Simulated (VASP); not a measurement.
A run of VASP 6.6.1 is set up as follows.

Contents of INCAR:

```
SYSTEM = Cs2Mo2PbO8
PREC = Accurate
ENCUT = 520
EDIFF = 1E-7
ISMEAR = 0
SIGMA = 0.1
LREAL = .False.
LASPH = .True.
NELM = 100
ALGO = Normal
ISIF = 2
LWAVE = .False.
LCHARG = .False.
GGA = PE
NBANDS = 66
```

Contents of KPOINTS:

```
regular mesh
0
Gamma
  3 3 3
  0 0 0
```

File POSCAR:

```
Cs2Mo2PbO8
1.0
    3.1063000000      1.7934231400      7.6590000000
   -3.1063000000      1.7934231400      7.6590000000
    0.0000000000     -3.5868462800      7.6590000000
Cs Pb Mo O
2 1 2 8
Direct
    0.7960000000      0.7960000000      0.7960000000
    0.2040000000      0.2040000000      0.2040000000
    1.0000000000      0.0000000000      0.0000000000
    0.5960000000      0.5960000000      0.5960000000
    0.4040000000      0.4040000000      0.4040000000
    0.6650000000      0.6650000000      0.6650000000
    0.3350000000      0.3350000000      0.3350000000
    0.2520000000      0.7170000000      0.7170000000
    0.7170000000      0.7170000000      0.2520000000
    0.7170000000      0.2520000000      0.7170000000
    0.7480000000      0.2830000000      0.2830000000
    0.2830000000      0.7480000000      0.2830000000
    0.2830000000      0.2830000000      0.7480000000
```

Potentials or basis: VASP PAW PBE potentials, release 64 (Cs_sv, Pb_d, Mo_sv, O).

Launch:

```bash
$ cat potpaw_PBE.64/Cs_sv/POTCAR potpaw_PBE.64/Pb_d/POTCAR potpaw_PBE.64/Mo_sv/POTCAR potpaw_PBE.64/O/POTCAR > POTCAR
$ mpirun -np 1 vasp_std > vasp.out
```

(1) Estimate the largest force.

(2) Estimate the band gap on the k mesh.

(3) Predict the pressure.

## Answers

(1) 14.335 eV/Å.

(2) 2.32 eV (least direct gap 2.50 eV).

(3) 4.5 GPa.

Caveat: the stress differs along the axes, from -1 to 15 GPa; spin-orbit coupling is left out, which moves the levels of the heavy elements; forces of over 1 eV/Å act on the atoms, so gaps and moduli don't describe the material at rest.

The PBE single point behind this (13 atoms in its input) took 4.7 min (wall time) on one MPI rank of Intel Xeon Platinum 8259CL (Skylake/Cascade Lake). The host was shared, so the time is rough.
